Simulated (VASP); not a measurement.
Here is a VASP 6.6.1 calculation.

INCAR

```
SYSTEM = Ge
ALGO = Normal ; EDIFF = 1E-7
ENCUT = 520 ; GGA = PS
ISIF = 2 ; ISMEAR = 0
LASPH = .True. ; LCHARG = .True.
LELF = .True. ; LREAL = .False.
LVHAR = .True. ; LWAVE = .False.
NBANDS = 66 ; NELM = 100
PREC = Accurate ; SIGMA = 0.1
```

KPOINTS

```
k-points
0
Gamma
  8 8 6
  0 0 0
```

POSCAR

```
Ge
1.0
    4.9713426905     -2.8570545029      0.0000000000
    4.9713426905      2.8570545029      0.0000000000
    0.0000000000      0.0000000000      5.1870250377
Ge
8
Direct
    0.2765941943      0.2765941943      0.5000000000
    0.7765941943      0.7765941943      0.0000000000
    0.7234058057      0.7234058057      0.5000000000
    0.2234058057      0.2234058057      0.0000000000
    0.7277386305      0.2722613695      0.9999824773
    0.2722613695      0.7277386305      0.0000175227
    0.7722613695      0.2277386305      0.4999824773
    0.2277386305      0.7722613695      0.5000175227
```

Potentials or basis: VASP PAW PBE potentials, release 64 (Ge_d).

Launch:

```sh
$ cat potpaw_PBE.64/Ge_d/POTCAR > POTCAR
$ mpirun -np 1 vasp_std > vasp.out
```

(1) Estimate the band gap on the k mesh.

(2) Estimate the pressure.

Answers

(1) zero (bands 56 and 57 overlap by 3.46 eV).

(2) 0.0 GPa.

Caveat: the PAW data sets were made with another functional, which shifts forces and pressure a little.

Cost: the PBEsol single point behind this (8 atoms in its input) took 23 min of wall time on one MPI rank of Intel Xeon (Emerald Rapids). The host was shared with other jobs, which can slow a run.
